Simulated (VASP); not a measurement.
# Co (Pm-3m) in VASP: notebook

Co is run at these levels: LDA; tasks: single point.

All numbers are computed with VASP 6.6.1; they aren't measurements. Logs are shortened: lines on timing, memory, paths and dates and some standing lists are left out, and cuts for length are marked.

**1. The cell of the first run**

The structure is cubic, space group Pm-3m (No. 221). Conventional cell: a = 2.132 Å, b = 2.132 Å, c = 2.132 Å, α = 90.00°, β = 90.00°, γ = 90.00°. Within 2.8 Å of Co (site symmetry m-3m) lie 6 Co at 2.13 Å.

This isn't the form of Co at room conditions, which is hcp.

**2. Single point, LDA (9.69 Å³/atom)**

The input, INCAR:

```
PREC = Accurate ; ENCUT = 520
EDIFF = 1E-6 ; ISMEAR = -1
SIGMA = 0.1 ; LREAL = F
LASPH = T ; NELM = 60
ALGO = Normal ; ISIF = 2
LWAVE = F ; LCHARG = T
LELF = T ; LVHAR = T
NBANDS = 10
```

The input, KPOINTS:

```
regular mesh
0
Gamma
  16 16 16
```

The input, POSCAR:

```
Co
1.0
    2.1319629860      0.0000000000      0.0000000000
    0.0000000000      2.1319629860      0.0000000000
    0.0000000000      0.0000000000      2.1319629860
Co
1
Direct
    0.0000000000      0.0000000000      0.0000000000
```

Potentials or basis: VASP PAW LDA potentials, release 64 (Co).

Run with:

```bash
cat potpaw_LDA.64/Co/POTCAR > POTCAR
mpirun -np 1 vasp_std > vasp.out
```

OUTCAR:

```text
PREC = Accurate
   ENCUT = 520
   EDIFF = 1E-6
   ISMEAR = -1
   LREAL = F
   LASPH = T
   NELM = 60
   ISIF = 2

 ion  position               nearest neighbor table
   1  0.000  0.000  0.000-

  LATTYP: Found a simple cubic cell.
 ALAT       =     2.1319629860

  Lattice vectors:

 A1 = (   2.1319629860,   0.0000000000,   0.0000000000)
 A2 = (   0.0000000000,   2.1319629860,   0.0000000000)
 A3 = (   0.0000000000,   0.0000000000,   2.1319629860)

Analysis of symmetry for initial positions (statically):
=====================================================================
 Subroutine PRICEL returns:
 Original cell was already a primitive cell.

 Routine SETGRP: Setting up the symmetry group for a
 simple cubic supercell.

 Subroutine GETGRP returns: Found 48 space group operations
 (whereof 48 operations were pure point group operations)
 out of a pool of 48 trial point group operations.

The static configuration has the point symmetry O_h .

Analysis of symmetry for dynamics (positions and initial velocities):
=====================================================================
 Subroutine PRICEL returns:
 Original cell was already a primitive cell.

 Routine SETGRP: Setting up the symmetry group for a
 simple cubic supercell.

 Subroutine GETGRP returns: Found 48 space group operations
 (whereof 48 operations were pure point group operations)
 out of a pool of 48 trial point group operations.

The dynamic configuration has the point symmetry O_h .

 Subroutine INISYM returns: Found 48 space group operations
 (whereof 48 operations are pure point group operations),
 and found     1 'primitive' translations

----------------------------------------------------------------------------------------

                                     Primitive cell

  volume of cell :       9.6903

  direct lattice vectors                    reciprocal lattice vectors
     2.131962986  0.000000000  0.000000000     0.469051295  0.000000000  0.000000000
     0.000000000  2.131962986  0.000000000     0.000000000  0.469051295  0.000000000
     0.000000000  0.000000000  2.131962986     0.000000000  0.000000000  0.469051295

  length of vectors
     2.131962986  2.131962986  2.131962986     0.469051295  0.469051295  0.469051295

  position of ions in fractional coordinates (direct lattice)
     0.000000000  0.000000000  0.000000000

[... 77 lines left out ...]
   EDIFFG = 0.1E-04   stopping-criterion for IOM
   NSW    =      0    number of steps for IOM
   IBRION =     -1    ionic relax: 0-MD 1-quasi-New 2-CG
   NFREE  =      0    steps in history (QN), initial steepest desc. (CG)
   ISIF   =      2    stress and relaxation
   ISYM   =      2    0-nonsym 1-usesym 2-fastsym
   POTIM  = 0.5000    time-step for ionic-motion
   TEBEG  =    0.0;   TEEND  =   0.0 temperature during run
   PSTRESS=    0.0 pullay stress
   NELECT =       9.0000    total number of electrons
   NUPDOWN=      -1.0000    fix difference up-down
   EMIN   =  10.00;   EMAX   =-10.00  energy-range for DOS
   EFERMI =   0.00;   METHOD = LEGACY
   ISMEAR =    -1;   SIGMA  =   0.10  broadening in eV -4-tet -1-fermi 0-gaus
   EFERMI_NEDOS =   21; number of points for ismear=-14 and -15
   IALGO  =     38    algorithm
   IMIX   =      4    mixing-type and parameters
     AMIX     =   0.40;   BMIX     =  1.00
     AMIX_MAG =   1.60;   BMIX_MAG =  1.00
  volume/ion in A,a.u.               =       9.69        65.39
  Fermi-wavevector in a.u.,A,eV,Ry     =   1.597261  3.018386 34.711783  2.551244
  Thomas-Fermi vector in A             =   2.694895
   LORBIT       =      0    0 simple, 1 ext, 2 COOP (PROOUT), +10 PAW based schemes
   GGA     = CA    functional components
   LHFCALC =     F    Hartree Fock is set to
   AEXX    =    0.0000 exact exchange contribution
   IVDW    =     0    specifies the selected vdW correction
   LEPSILON=     F    determine dielectric tensor
   LRPA    =     F    only Hartree local field effects (RPA)
 non-spin polarized calculation
  energy-cutoff  :      520.00
  volume of cell :        9.69
 maximum number of plane-waves:       280
 NGX is ok and might be reduce to    16
   NGX =  7   NGY =  7   NGZ =  7

 number of electron       8.9999994 magnetization

 Free energy of the ion-electron system (eV)
  ---------------------------------------------------
  ext. energy  EPLUGINS =         0.00000000
  ---------------------------------------------------
  free energy    TOTEN  =        -7.06927561 eV

  energy without entropy =       -6.99761270  energy(sigma->0) =       -7.03344415

 E-fermi :  11.8809     XC(G=0): -14.3036

 val. band max:       11.8796860702   @ k =   0.1875   0.0625   0.0625
 cond. band min:      11.8934891307   @ k =   0.5000   0.1875   0.1250
 fundamental gap:      0.0138030605
 Fermi energy:        11.8808676024

 k-point     1 :       0.0000    0.0000    0.0000
  band No.  band energies     occupation
      1       2.3378      2.00000
      2       7.0688      2.00000
      3       7.0688      2.00000
      4      12.5527      0.00242
      5      12.5527      0.00242
      6      12.5527      0.00242
      7      34.7496      0.00000
      8      34.7496      0.00000
      9      34.7496      0.00000
     10      39.6016      0.00000
[... 287 lines left out ...]
 k-point    24 :       0.5000    0.1250    0.0000
  band No.  band energies     occupation
      1       7.5543      2.00000
      2       8.2394      2.00000
      3       8.6704      2.00000
      4      10.7782      1.99997
      5      12.4619      0.00598
      6      12.5052      0.00388
      7      18.1891      0.00000
      8      35.9190      0.00000
      9      40.1258      0.00000
     10      41.0482      0.00000

 [... further k-points ...]

------------------------ aborting loop because EDIFF is reached ----------------------------------------

  FORCE on cell =-STRESS in cart. coord.  units (eV):
  Direction    XX          YY          ZZ          XY          YZ          ZX
  --------------------------------------------------------------------------------------
  -------------------------------------------------------------------------------------
  Total        2.2405993      2.2405993      2.2405993     -0.0000000     -0.0000000     -0.0000000
  in kB      370.4552913    370.4552913    370.4552913     -0.0000000     -0.0000000     -0.0000000
  external PRESSURE =     370.4552913 kB  Pullay stress =       0.0000000 kB

 VOLUME and BASIS-vectors are now :
 -----------------------------------------------------------------------------
  energy-cutoff  :      520.00
  volume of cell :        9.69
      direct lattice vectors                 reciprocal lattice vectors
     2.131962986  0.000000000  0.000000000     0.469051295  0.000000000  0.000000000
     0.000000000  2.131962986  0.000000000     0.000000000  0.469051295  0.000000000
     0.000000000  0.000000000  2.131962986     0.000000000  0.000000000  0.469051295

 POSITION                                       TOTAL-FORCE (eV/Angst)
 -----------------------------------------------------------------------------------
      0.00000      0.00000      0.00000         0.000000      0.000000      0.000000
 -----------------------------------------------------------------------------------
    total drift:                               -0.000000     -0.000000      0.000000

  FREE ENERGIE OF THE ION-ELECTRON SYSTEM (eV)
  ---------------------------------------------------
  free  energy   TOTEN  =        -7.0692756059 eV

  energy  without entropy=       -6.9976127007  energy(sigma->0) =       -7.03344415
```

OSZICAR:

```text
N       E                     dE             d eps       ncg     rms          rms(c)
DAV:   1     0.233195569502E+02    0.23320E+02   -0.41208E+03  3340   0.111E+03
DAV:   2    -0.711670686680E+01   -0.30436E+02   -0.29253E+02  3368   0.158E+02
DAV:   3    -0.784994927372E+01   -0.73324E+00   -0.72929E+00  3726   0.306E+01
DAV:   4    -0.785900360502E+01   -0.90543E-02   -0.90509E-02  3948   0.299E+00
DAV:   5    -0.785922631045E+01   -0.22271E-03   -0.22270E-03  4018   0.422E-01    0.109E+01
DAV:   6    -0.718737205021E+01    0.67185E+00   -0.70810E+00  3648   0.417E+01    0.329E+00
DAV:   7    -0.708907288311E+01    0.98299E-01   -0.64134E-01  3644   0.129E+01    0.223E+00
DAV:   8    -0.707006789004E+01    0.19005E-01   -0.17338E-02  4902   0.111E+00    0.428E-01
DAV:   9    -0.706927577684E+01    0.79211E-03   -0.85885E-04  4790   0.225E-01    0.903E-02
DAV:  10    -0.706927560592E+01    0.17092E-06   -0.80764E-06  3794   0.296E-02
   1 F= -.70692756E+01 E0= -.70334442E+01  d E =-.716629E-01
```

stdout:

```text
POSCAR found type information on POSCAR Co
 POSCAR found :  1 types and       1 ions
 scaLAPACK will be used
 LDA part: xc-table for (Slater(with rela. corr.)+CA(PZ))
 , standard interpolation
 POSCAR, INCAR and KPOINTS ok, starting setup
 FFT: planning ... GRIDC
 FFT: planning ... GRID_SOFT
 FFT: planning ... GRID
 WAVECAR not read
 entering main loop
```

It took 13 s on 1 thread of Intel Xeon 8259CL, shared host; peak memory 0.12 GiB.

Results:

| Quantity | Value |
| --- | --- |
| Free energy | -7.0693 eV |
| Pressure | 37.0 GPa |
| Band gap on the k mesh | zero (an odd number of electrons rules out a gap without spin polarisation) |

Caveat: the cell stands under pressure; the run has no spin polarisation.

**3. Single point, LDA (10.13 Å³/atom)**

This run uses another cell than the first one, of 10.13 Å³/atom.

The input, INCAR:

```
SYSTEM = Co
PREC = Accurate
ENCUT = 520
EDIFF = 1E-6
ISMEAR = -1
SIGMA = 0.1
LREAL = .FALSE.
LASPH = .TRUE.
NELM = 80
ALGO = Normal
ISIF = 2
LWAVE = .FALSE.
LCHARG = .TRUE.
GGA = CA
LELF = .TRUE.
LVHAR = .TRUE.
NBANDS = 10
```

The input, KPOINTS:

```
regular mesh
0
G
  16 16 16
  0 0 0
```

The input, POSCAR:

```
Co
1.0
    2.1637880210      0.0000000000      0.0000000000
    0.0000000000      2.1637880210      0.0000000000
    0.0000000000      0.0000000000      2.1637880210
Co
1
Direct
    0.0000000000      0.0000000000      0.0000000000
```

Potentials or basis: VASP PAW LDA potentials, release 64 (Co).

Run with:

```bash
cat potpaw_LDA.64/Co/POTCAR > POTCAR
mpirun -np 1 vasp_std > vasp.out
```

Wall time 14 s (1 thread of Intel Xeon 8259CL, shared host); peak memory 0.12 GiB.

Results (log left out):

| Item | Value |
| --- | --- |
| Free energy | -7.1494 eV |
| Pressure | 21.6 GPa |
| Band gap on the k mesh | zero (an odd number of electrons rules out a gap without spin polarisation) |

Levels at points of the mesh, in eV from the Fermi level:
```tsv
k point	band 1	band 2	band 3	band 4	band 5	band 6	band 7	band 8
(0.00, 0.00, 0.00)	-9.23	-4.52	-4.52	0.63	0.63	0.63	22.28	22.28
(0.50, 0.00, 0.00)	-4.53	-3.84	-1.52	-1.08	-1.08	0.78	5.94	25.84
(0.50, 0.50, 0.00)	-5.62	-3.18	-0.72	-0.72	1.76	6.15	6.15	13.27
(0.50, 0.50, 0.50)	-4.14	-4.14	-4.14	1.86	1.86	13.89	14.59	14.59
```

Caveat: the cell stands under pressure; the run has no spin polarisation. Spin polarisation is off, so any magnetic state and its effect on volume and gap are missing.

**4. Single point, LDA (11.45 Å³/atom)**

This run uses another cell than the first one, of 11.45 Å³/atom.

The input, INCAR:

```
ALGO = Normal
EDIFF = 1E-6
ENCUT = 520
ISIF = 2
ISMEAR = -1
LASPH = T
LCHARG = T
LELF = T
LREAL = F
LVHAR = T
LWAVE = F
NBANDS = 10
NELM = 60
PREC = Accurate
SIGMA = 0.1
```

The input, KPOINTS:

```
k-points
0
Gamma
  16 16 16
```

The input, POSCAR:

```
Co
1.0
    2.2540482908      0.0000000000      0.0000000000
    0.0000000000      2.2540482908      0.0000000000
    0.0000000000      0.0000000000      2.2540482908
Co
1
Direct
    0.0000000000      0.0000000000      0.0000000000
```

Potentials or basis: VASP PAW LDA potentials, release 64 (Co).

Run with:

```bash
cat potpaw_LDA.64/Co/POTCAR > POTCAR
mpirun -np 1 vasp_std > vasp.out
```

OUTCAR:

```text
EDIFF = 1E-6
   ENCUT = 520
   ISIF = 2
   ISMEAR = -1
   LASPH = T
   LREAL = F
   NELM = 60
   PREC = Accurate

 ion  position               nearest neighbor table
   1  0.000  0.000  0.000-

  LATTYP: Found a simple cubic cell.
 ALAT       =     2.2540482908

  Lattice vectors:

 A1 = (   2.2540482908,   0.0000000000,   0.0000000000)
 A2 = (   0.0000000000,   2.2540482908,   0.0000000000)
 A3 = (   0.0000000000,   0.0000000000,   2.2540482908)

Analysis of symmetry for initial positions (statically):
[... 489 lines left out ...]

 [... further k-points ...]

------------------------ aborting loop because EDIFF is reached ----------------------------------------

  FORCE on cell =-STRESS in cart. coord.  units (eV):
  Direction    XX          YY          ZZ          XY          YZ          ZX
  --------------------------------------------------------------------------------------
  -------------------------------------------------------------------------------------
  Total       -0.6349800     -0.6349800     -0.6349800      0.0000000      0.0000000     -0.0000000
  in kB      -88.8343585    -88.8343585    -88.8343585      0.0000000      0.0000000     -0.0000000
  external PRESSURE =     -88.8343585 kB  Pullay stress =       0.0000000 kB

 VOLUME and BASIS-vectors are now :
 -----------------------------------------------------------------------------
  energy-cutoff  :      520.00
  volume of cell :       11.45
      direct lattice vectors                 reciprocal lattice vectors
     2.254048291  0.000000000  0.000000000     0.443646218  0.000000000  0.000000000
     0.000000000  2.254048291  0.000000000     0.000000000  0.443646218  0.000000000
     0.000000000  0.000000000  2.254048291     0.000000000  0.000000000  0.443646218

 POSITION                                       TOTAL-FORCE (eV/Angst)
 -----------------------------------------------------------------------------------
      0.00000      0.00000      0.00000         0.000000      0.000000      0.000000
 -----------------------------------------------------------------------------------
    total drift:                                0.000000      0.000000      0.000000

  FREE ENERGIE OF THE ION-ELECTRON SYSTEM (eV)
  ---------------------------------------------------
  free  energy   TOTEN  =        -7.1876695943 eV

  energy  without entropy=       -7.0981725549  energy(sigma->0) =       -7.14292107
```

Run time: 30 s. Hardware: 1 thread of Intel Xeon 8259CL, shared host; peak memory 0.13 GiB.

What came out:

```
Free energy            : -7.1877 eV
Pressure               : -8.9 GPa
Band gap on the k mesh : zero (an odd number of electrons rules out a gap without spin polarisation)
```

Caveat: the cell stands under tension; the run has no spin polarisation.

(Part 1 of 2 ends here.)
